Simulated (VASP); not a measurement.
Zn2CdTe3: single point with PBE

Crystal: Zn2CdTe3.

```
CELL_PARAMETERS angstrom
4.45723 0.00000 0.00000
-2.22862 3.86008 0.00000
0.00000 0.00000 22.11144
ATOMIC_POSITIONS crystal
Zn 0.33333 0.66667 0.00314
Zn 0.33333 0.66667 0.66327
Zn 0.66667 0.33333 0.16328
Zn 0.66667 0.33333 0.50314
Cd 0.33333 0.66667 0.33540
Cd 0.66667 0.33333 0.83540
Te 0.33333 0.66667 0.12461
Te 0.33333 0.66667 0.46427
Te 0.33333 0.66667 0.78431
Te 0.66667 0.33333 0.28431
Te 0.66667 0.33333 0.62461
Te 0.66667 0.33333 0.96427
```

```yaml
Program: VASP 6.6.1
Task: single point
Functional: PBE
Potentials_or_basis: VASP PAW PBE potentials, release 64 (Zn, Cd, Te)
Cutoff: 520 eV
k_mesh: 6 × 6 × 2
Occupations: gaussian, width 0.02 eV
Spin: no spin polarisation
Dipole_correction: no
k_mesh_for_the_DOS: 9 × 9 × 3
Occupations_for_the_DOS: tetrahedron
Further_INCAR_settings: ALGO = Normal; EDIFF = 1e-06; NBANDS = 66
```

| Item | Value |
| --- | --- |
| Valence electrons inside the program's atomic spheres | Zn 10.68; Cd 10.31; Te 3.41, 3.44 (each value once) |

Levels at points of the mesh, in eV from the valence-band top:
```csv
k point,band 51,band 52,band 53,band 54,band 55,band 56,band 57,band 58
"(0.00, 0.00, 0.00)",-0.11,-0.11,0.00,0.00,0.73,1.32,1.39,1.76
```

It took 8.4 min on 1 thread of AMD EPYC 9R45 96-Core Processor (Zen 5) (shared host), peak memory 0.75 GiB.

Caveat: spin-orbit coupling is left out, which moves the levels of the heavy elements.
